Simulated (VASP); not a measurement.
# SrSi2Te2 (I4/mmm) in VASP: single point with PBE+D3(BJ)

Aim: the single point of SrSi2Te2 with PBE+D3(BJ).

Program: VASP 6.6.1. These are calculated values, not measurements. Logs are shortened: lines on timing, memory, paths and dates and some standing lists are left out, and cuts for length are marked.

## Step 1: The cell of the first run

Symmetry: I4/mmm, No. 139, tetragonal system. Conventional cell: a = 4.751 Å, b = 4.751 Å, c = 11.122 Å, α = 90.00°, β = 90.00°, γ = 90.00°. Within 3.7 Å of Te (site symmetry -4m2) lie 4 Si at 2.75 Å and 4 Te at 3.36 Å and 4 Sr at 3.66 Å. Si (site symmetry 4mm) has 4 Te at 2.75 Å and 1 Si at 2.78 Å and 4 Sr at 3.64 Å within 3.7 Å. Within 4.8 Å of Sr (site symmetry 4/mmm) lie 10 Si at 3.64 to 4.17 Å and 8 Te at 3.66 Å and 4 Sr at 4.75 Å.

## Step 2: Single point, PBE+D3(BJ)

Contents of INCAR:

```
SYSTEM = SrSi2Te2
PREC = Accurate
ENCUT = 500
EDIFF = 1E-6
ISMEAR = 0
SIGMA = 0.0288
LREAL = .False.
LASPH = .True.
NELM = 120
ALGO = Normal
ISIF = 2
LWAVE = .False.
LCHARG = .True.
GGA = PE
IVDW = 12
LELF = .True.
LVHAR = .True.
ISYM = 0
NBANDS = 23
GGA_COMPAT = .False.
```

Contents of KPOINTS:

```
Automatic mesh
0
Gamma
  4 4 4
  0.5 0.5 0.5
```

Contents of POSCAR:

```
SrSi2Te2
1.0
    0.0000000000      4.7511320000      0.0000000000
    4.7511320000      0.0000000000      0.0000000000
    2.3755660000      2.3755660000     -5.5611880000
Te Si Sr
2 2 1
Direct
    0.7500000000      0.2500000000      0.5000000000
    0.2500000000      0.7500000000      0.5000000000
    0.3750000000      0.3750000000      0.2500000000
    0.6250000000      0.6250000000      0.7500000000
    0.0000000000      0.0000000000      0.0000000000
```

Potentials or basis: VASP PAW PBE potentials, release 64 (Te, Si, Sr_sv).

Launch:

```bash
$ cat potpaw_PBE.64/Te/POTCAR potpaw_PBE.64/Si/POTCAR potpaw_PBE.64/Sr_sv/POTCAR > POTCAR
$ mpirun -np 1 vasp_std > vasp.out
```

OUTCAR:

```text
SYSTEM = SrSi2Te2
   PREC = Accurate
   ENCUT = 500
   EDIFF = 1E-6
   ISMEAR = 0
   LREAL = .False.
   LASPH = .True.
   NELM = 120
   ISIF = 2
   GGA = PE
   IVDW = 12
   ISYM = 0
 IVDW          = 12

 ion  position               nearest neighbor table
   1  0.750  0.250  0.500-   3 2.75   3 2.75   4 2.75   4 2.75   2 3.36   2 3.36   2 3.36   2 3.36
                             5 3.66   5 3.66   5 3.66   5 3.66
   2  0.250  0.750  0.500-   3 2.75   3 2.75   4 2.75   4 2.75   1 3.36   1 3.36   1 3.36   1 3.36
                             5 3.66   5 3.66   5 3.66   5 3.66
   3  0.375  0.375  0.250-   1 2.75   2 2.75   2 2.75   1 2.75   4 2.78   5 3.64   5 3.64   5 3.64
                             5 3.64
   4  0.625  0.625  0.750-   2 2.75   1 2.75   1 2.75   2 2.75   3 2.78   5 3.64   5 3.64   5 3.64
                             5 3.64
   5  0.000  0.000  0.000-   4 3.64   4 3.64   4 3.64   3 3.64   4 3.64   3 3.64   3 3.64   3 3.64
                             2 3.66   1 3.66   2 3.66   1 3.66   1 3.66   2 3.66   2 3.66   1 3.66

IMPORTANT INFORMATION: All symmetrisations will be switched off!
NOSYMM: (Re-)initialisation of all symmetry stuff for point group C_1.

----------------------------------------------------------------------------------------

                                     Primitive cell

  volume of cell :     125.5341

  direct lattice vectors                    reciprocal lattice vectors
     0.000000000  4.751132000  0.000000000     0.000000000  0.210476156  0.089908847
     4.751132000  0.000000000  0.000000000     0.210476156  0.000000000  0.089908847
     2.375566000  2.375566000 -5.561188000     0.000000000  0.000000000 -0.179817694

  length of vectors
     4.751132000  4.751132000  6.497187054     0.228875103  0.228875103  0.179817694

  position of ions in fractional coordinates (direct lattice)
     0.750000000  0.250000000  0.500000000
     0.250000000  0.750000000  0.500000000
     0.375000000  0.375000000  0.250000000
     0.625000000  0.625000000  0.750000000
     0.000000000  0.000000000  0.000000000

  ion indices of the primitive-cell ions
   primitive index   ion index
                 1           1
                 2           2
                 3           3
                 4           4
                 5           5

----------------------------------------------------------------------------------------

 KPOINTS: Automatic mesh

Automatic generation of k-mesh.
 Grid dimensions read from file:
 generate k-points for:    4    4    4

 Generating k-lattice:

  Cartesian coordinates                     Fractional coordinates (reciprocal lattice)
     0.000000000  0.052619039  0.022477212     0.250000000  0.000000000  0.000000000
     0.052619039  0.000000000  0.022477212     0.000000000  0.250000000  0.000000000
[... 65 lines left out ...]
   ISYM   =      0    0-nonsym 1-usesym 2-fastsym
   POTIM  = 0.5000    time-step for ionic-motion
   TEBEG  =    0.0;   TEEND  =   0.0 temperature during run
   PSTRESS=    0.0 pullay stress
   NELECT =      30.0000    total number of electrons
   NUPDOWN=      -1.0000    fix difference up-down
   EMIN   =  10.00;   EMAX   =-10.00  energy-range for DOS
   EFERMI =   0.00;   METHOD = LEGACY
   ISMEAR =     0;   SIGMA  =   0.03  broadening in eV -4-tet -1-fermi 0-gaus
   EFERMI_NEDOS =   21; number of points for ismear=-14 and -15
   IALGO  =     38    algorithm
   IMIX   =      4    mixing-type and parameters
     AMIX     =   0.40;   BMIX     =  1.00
     AMIX_MAG =   1.60;   BMIX_MAG =  1.00
  volume/ion in A,a.u.               =      25.11       169.43
  Fermi-wavevector in a.u.,A,eV,Ry     =   1.015924  1.919818 14.042601  1.032102
  Thomas-Fermi vector in A             =   2.149238
   LORBIT       =      0    0 simple, 1 ext, 2 COOP (PROOUT), +10 PAW based schemes
   GGA     = PE    functional components
   LHFCALC =     F    Hartree Fock is set to
   AEXX    =    0.0000 exact exchange contribution
   IVDW    =    12    specifies the selected vdW correction
   LEPSILON=     F    determine dielectric tensor
   LRPA    =     F    only Hartree local field effects (RPA)
 non-spin polarized calculation
 Gauss-broadening in eV      SIGMA  =   0.03
  energy-cutoff  :      500.00
  volume of cell :      125.53
 maximum number of plane-waves:      3218
   NGX = 17   NGY = 17   NGZ = 23

 number of electron      29.9999999 magnetization

 Free energy of the ion-electron system (eV)
  ---------------------------------------------------
  ext. energy  EPLUGINS =         0.00000000
  ---------------------------------------------------
  free energy    TOTEN  =       -17.69445978 eV

  energy without entropy =      -17.69026411  energy(sigma->0) =      -17.69236194

 E-fermi :   7.2812     XC(G=0):  -9.7465

 val. band max:        7.2724994457   @ k =   0.3750  -0.3750   0.0000
 cond. band min:       7.2996938358   @ k =  -0.3750  -0.3750   0.1250
 fundamental gap:      0.0271943901
 Fermi energy:         7.2812170478

 k-point     1 :       0.1250    0.1250    0.1250
  band No.  band energies     occupation
      1     -29.1098      2.00000
      2     -11.1585      2.00000
      3     -11.0975      2.00000
      4     -11.0944      2.00000
      5      -7.0117      2.00000
      6      -3.8007      2.00000
[... 613 lines left out ...]
     22      11.1422      0.00000
     23      11.3667      0.00000

 [... further k-points ...]

------------------------ aborting loop because EDIFF is reached ----------------------------------------

 Edisp (eV)   -2.00227

 E8    (eV) :    -0.9233

  FORCE on cell =-STRESS in cart. coord.  units (eV):
  Direction    XX          YY          ZZ          XY          YZ          ZX
  --------------------------------------------------------------------------------------
  -------------------------------------------------------------------------------------
  Total       6.17703     6.17703    -1.08996     0.00001    -0.00003    -0.00003
  in kB      78.83671    78.83667   -13.91103     0.00017    -0.00043    -0.00042
  external pressure =       47.92 kB  Pullay stress =        0.00 kB

 VOLUME and BASIS-vectors are now :
 -----------------------------------------------------------------------------
  energy-cutoff  :      500.00
  volume of cell :      125.53
      direct lattice vectors                 reciprocal lattice vectors
     0.000000000  4.751132000  0.000000000     0.000000000  0.210476156  0.089908847
     4.751132000  0.000000000  0.000000000     0.210476156  0.000000000  0.089908847
     2.375566000  2.375566000 -5.561188000     0.000000000  0.000000000 -0.179817694

 POSITION                                       TOTAL-FORCE (eV/Angst)
 -----------------------------------------------------------------------------------
      2.37557      4.75113     -2.78059        -0.000002      0.000003      0.000001
      4.75113      2.37557     -2.78059         0.000002     -0.000003     -0.000000
      2.37557      2.37557     -1.39030        -0.000000     -0.000000      1.514896
      4.75113      4.75113     -4.17089         0.000000      0.000001     -1.514896
      0.00000      0.00000      0.00000        -0.000000     -0.000001     -0.000001
 -----------------------------------------------------------------------------------
    total drift:                               -0.000000     -0.000001     -0.000002

  FREE ENERGIE OF THE ION-ELECTRON SYSTEM (eV)
  ---------------------------------------------------
  free  energy   TOTEN  =       -19.6967276302 eV

  energy  without entropy=      -19.6925319603  energy(sigma->0) =      -19.69462980
```

OSZICAR:

```text
N       E                     dE             d eps       ncg     rms          rms(c)
DAV:   1     0.120167907742E+03    0.12017E+03   -0.12230E+04  2944   0.109E+03
DAV:   2    -0.919822919609E+01   -0.12937E+03   -0.12305E+03  3601   0.192E+02
DAV:   3    -0.175745919167E+02   -0.83764E+01   -0.81973E+01  4401   0.424E+01
DAV:   4    -0.178559537864E+02   -0.28136E+00   -0.27993E+00  4335   0.710E+00
DAV:   5    -0.178610879311E+02   -0.51341E-02   -0.51319E-02  4210   0.952E-01    0.186E+01
DAV:   6    -0.177215064555E+02    0.13958E+00   -0.48851E-01  3756   0.275E+00    0.101E+01
DAV:   7    -0.177034448819E+02    0.18062E-01   -0.21693E-01  4305   0.203E+00    0.374E+00
DAV:   8    -0.176946318084E+02    0.88131E-02   -0.48567E-02  4079   0.977E-01    0.367E-01
DAV:   9    -0.176943856340E+02    0.24617E-03   -0.47025E-03  3908   0.317E-01    0.414E-01
DAV:  10    -0.176944366587E+02   -0.51025E-04   -0.42568E-04  4324   0.848E-02    0.291E-01
DAV:  11    -0.176944634116E+02   -0.26753E-04   -0.87134E-05  3651   0.424E-02    0.121E-01
DAV:  12    -0.176944615132E+02    0.18984E-05   -0.17706E-05  3740   0.205E-02    0.294E-02
DAV:  13    -0.176944602922E+02    0.12210E-05   -0.44032E-06  3781   0.839E-03    0.136E-02
DAV:  14    -0.176944597762E+02    0.51596E-06   -0.10687E-06  2820   0.450E-03
   1 F= -.19696728E+02 E0= -.19694630E+02  d E =-.419567E-02
```

stdout:

```text
POSCAR found type information on POSCAR TeSiSr
 POSCAR found :  3 types and       5 ions
 scaLAPACK will be used
 LDA part: xc-table for (Slater+PW92), standard interpolation
 POSCAR, INCAR and KPOINTS ok, starting setup
 FFT: planning ... GRIDC
 FFT: planning ... GRID_SOFT
 FFT: planning ... GRID
 WAVECAR not read
 entering main loop
```

It took 4.7 min on 1 thread of Intel Xeon 8481C, shared host; peak memory 0.36 GiB.

What came out:

```
Free energy                : -19.6967 eV
Pressure                   : 4.8 GPa
Largest force              : 1.515 eV/Å
Band gap on the k mesh     : zero (bands 15 and 16 overlap by 0.31 eV)
Dispersion energy per atom : -0.400 eV
```

Forces in eV/Å, atoms in the order of the input:
```
Te   0.000  0.000  0.000
Te   0.000  0.000  0.000
Si   0.000  0.000  1.515
Si   0.000  0.000 -1.515
Sr   0.000  0.000  0.000
```

Caveat: three body term missing; the stress differs along the axes, from -1 to 8 GPa; spin-orbit coupling is left out, which moves the levels of the heavy elements; forces of over 1 eV/Å act on the atoms, so gaps and moduli don't describe the material at rest.

The gap in the log of VASP goes by the Fermi energy; the results here count the filled bands.